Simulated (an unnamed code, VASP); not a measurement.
# LiCo3Pt in VASP and in the unnamed code

```
Li Co Pt
1.0
     3.78973    0.00000    0.00000
     0.00000    3.78973    0.00000
     0.00000    0.00000    3.78973
Li Co Pt
1 3 1
Direct
  0.00000 0.00000 0.00000
  0.00000 0.50000 0.50000
  0.50000 0.00000 0.50000
  0.50000 0.50000 0.00000
  0.50000 0.50000 0.50000
```

Alike in both runs: task relaxation of cell and atoms; functional PBE; k mesh 4 × 4 × 4; occupations gaussian, width 0.1 eV; no spin polarisation.

```csv
,VASP,unnamed code
version,VASP 6.6.1,unnamed code
potentials or method,"VASP PAW PBE potentials, release 64 (Li_sv, Co, Pt), cutoff 600 eV","scalar-relativistic, plane waves, PAW"
valence electrons in the cell,40,72
```

The unnamed code gave:

| Item | Value |
| --- | --- |
| gap on the k mesh at the Fermi level, each at its own relaxed structure (eV) | none |
| relaxed volume (Å³/atom) | 18.93 |
| relaxed cell length with the largest relative difference (Å) | 4.557 |

Problem. What did VASP give for the same quantities?

Solution. gap on the k mesh at the Fermi level, each at its own relaxed structure (eV): none; relaxed volume (Å³/atom): 18.80; relaxed cell length with the largest relative difference (Å): 4.547.

A gap of «none» marks a metal or a gap that the smearing closes. VASP's potentials hold 40 valence electrons a cell and the unnamed code's 72, so a difference there can come from the potentials and not from the codes.

The k mesh is coarse, so the values compare programs but aren't converged. Spin-orbit coupling is off throughout. Noted on VASP's run: the cutoff is short for stress, so the pressure is rough; the volume moved by over 15 %.

Run times:

|  | VASP | unnamed code |
| --- | --- | --- |
| wall time | not given | 27 s |
| run on | 1 core | 1 thread |
| processor | Intel Xeon 6975P-C | Arm Neoverse V1 |
| launch command | `mpirun -np 1 vasp_std > vasp.out` | `dft run input.yaml --threads 1 --pin off --max-ram 2560MiB --backend cpu --events-out ev --progress --plain --runs-dir out` |

Each time is that of a single run on a shared host, so it is rough. The unnamed code's time covers its whole relaxation, of 10 steps. The unnamed code was a development build. These times show the scale of the cost.
